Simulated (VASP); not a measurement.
RaTe, 2 atoms in the cell. It takes space group Fm-3m (No. 225, cubic). The conventional cell has a = 7.142 Å, b = 7.142 Å, c = 7.142 Å, α = 90.00°, β = 90.00°, γ = 90.00°. Within 4.7 Å of Ra (site symmetry m-3m) lie 6 Te at 3.57 Å. Te (site symmetry m-3m) has 6 Ra at 3.57 Å within 4.7 Å. 

* Program: VASP 6.6.1
* Task: single point
* Functional: PBEsol
* Potentials or basis: VASP PAW PBE potentials, release 64 (Ra_sv, Te)
* Cutoff: 520 eV
* k mesh: 8 × 8 × 8
* Occupations: gaussian, width 0.05 eV
* Spin: no spin polarisation
* Dipole correction: no
* k mesh for the DOS: 12 × 12 × 12
* Further INCAR settings: ALGO = Fast; EDIFF = 1e-07

Potentials or basis: VASP PAW PBE potentials, release 64 (Ra_sv, Te).

Launch:

```bash
$ cat potpaw_PBE.64/Ra_sv/POTCAR potpaw_PBE.64/Te/POTCAR > POTCAR
$ cp INCAR.step1 INCAR
$ cp KPOINTS.step1 KPOINTS
$ mpirun -np 1 vasp_std > vasp.out
$ cp INCAR.step2 INCAR
$ cp KPOINTS.step2 KPOINTS
$ mpirun -np 1 vasp_std > vasp.out
```

Hardware: 1 thread of Intel(R) Xeon(R) Platinum 8259CL CPU @ 2.50GHz (Skylake/Cascade Lake) (shared host).

Problem. How long does it take, and how much memory?

Solution. It took 2.6 min on 1 thread of Intel(R) Xeon(R) Platinum 8259CL CPU @ 2.50GHz (Skylake/Cascade Lake), with other jobs on the host, peak memory 0.31 GiB. Counts: k points 72.
